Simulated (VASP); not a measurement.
Cd2Te3: single point with PBE

The system is Cd2Te3.

```xyz
5
Lattice="4.2623 0.0000 0.0000 -2.1311 3.6912 0.0000 0.0000 0.0000 9.4582" Properties=species:S:1:pos:R:3 pbc="T T T"
Cd    0.0000    2.4608    1.8365
Cd    2.1311    1.2304    7.6217
Te    0.0000    0.0000    0.0000
Te    0.0000    2.4608    5.9785
Te    2.1311    1.2304    3.4797
```

```json
{
 "Program": "VASP 6.6.1",
 "Task": "single point",
 "Functional": "PBE",
 "Potentials or basis": "VASP PAW PBE potentials, release 64 (Cd, Te)",
 "Cutoff": "520 eV",
 "k mesh": "12 × 12 × 4",
 "Occupations": "gaussian, width 0.1 eV",
 "Spin": "no spin polarisation",
 "Dipole correction": "no",
 "Further INCAR settings": "ALGO = Normal; EDIFF = 1e-07; NBANDS = 29"
}
```

```yaml
Pressure: 0.1 GPa
Largest_force: 0.022 eV/Å
Band_gap_on_the_k_mesh: zero (bands 21 and 22 overlap by 1.64 eV)
```

Forces on the atoms (eV/Å):
```
Cd   0.000  0.000 -0.001
Cd   0.000  0.000  0.001
Te   0.000  0.000  0.000
Te   0.000  0.000 -0.022
Te   0.000  0.000  0.022
```

Levels at points of the mesh, in eV from the Fermi level:
| k point | band 19 | band 20 | band 21 | band 22 | band 23 | band 24 |
| --- | --- | --- | --- | --- | --- | --- |
| (0.00, 0.00, 0.00) | -0.35 | 0.26 | 0.31 | 0.31 | 1.65 | 3.44 |
| (0.50, 0.00, 0.00) | -1.03 | -1.00 | -0.66 | -0.45 | 0.00 | 3.38 |
| (0.00, 0.00, 0.50) | -0.22 | -0.22 | 0.25 | 0.25 | 2.59 | 3.43 |
| (0.50, 0.00, 0.50) | -1.72 | -1.71 | 0.34 | 0.45 | 1.19 | 2.08 |

Wall time 2.1 min on 1 thread of AMD EPYC 9R45 96-Core Processor (Zen 5), on a shared host, peak memory 0.38 GiB.

Caveat: spin-orbit coupling is left out, which moves the levels of the heavy elements.
